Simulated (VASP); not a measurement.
Runs of VASP 6.6.1 on BN. The structure is that of space group Cm (No. 8), or close to it. The cells are those of the table. 

```csv
cell,gap on the mesh (eV),pressure (GPa),largest force (eV/Å)
"a = 2.555, b = 2.555, c = 12.934 Å, angles 80.0, 80.0, 60.0°, 12 atoms",(a),(b),1.52
"a = 2.555, b = 2.555, c = 13.307 Å, angles 74.7, 74.7, 60.0°, 12 atoms",5.30,0.1,1.82
"a = 2.555, b = 2.555, c = 12.807 Å, angles 82.8, 82.8, 60.0°, 12 atoms",2.35,3.2,4.02
"a = 2.555, b = 2.555, c = 13.101 Å, angles 77.3, 77.3, 60.0°, 12 atoms",(c),0.1,2.44
"a = 2.555, b = 2.555, c = 12.722 Å, angles 85.7, 85.7, 60.0°, 12 atoms",2.65,2.8,4.83
```

Alike in all rows: task single point; level PBE; potentials or basis VASP PAW PBE potentials, release 64 (B, N); no spin polarisation; k mesh 10 × 10 × 2; cutoff (eV) 520; smearing gaussian 0.05 eV.

Question: Fill in the values left out.

Answer: (a) 2.70; (b) 0.4; (c) 2.49.

Caveats: forces of over 1 eV/Å act on the atoms, so gaps and moduli don't describe the material at rest; the stress differs along the axes, from -6 to 9 GPa (at least some runs); the stress differs along the axes, from -8 to 20 GPa (at least some runs); the stress differs along the axes, from -6 to 7 GPa (at least some runs); the stress differs along the axes, from -6 to 18 GPa (at least some runs).

A k mesh can miss the band edges.

Run times: 5 timed runs behind this (PBE single point; inputs of 12 atoms) took 2 to 2.6 min of wall time each (median 2.2 min), on one MPI rank of Intel Xeon Platinum 8559C (Emerald Rapids). Launch command: `mpirun -np 1 vasp_std > vasp.out`. The hosts were shared with other jobs.
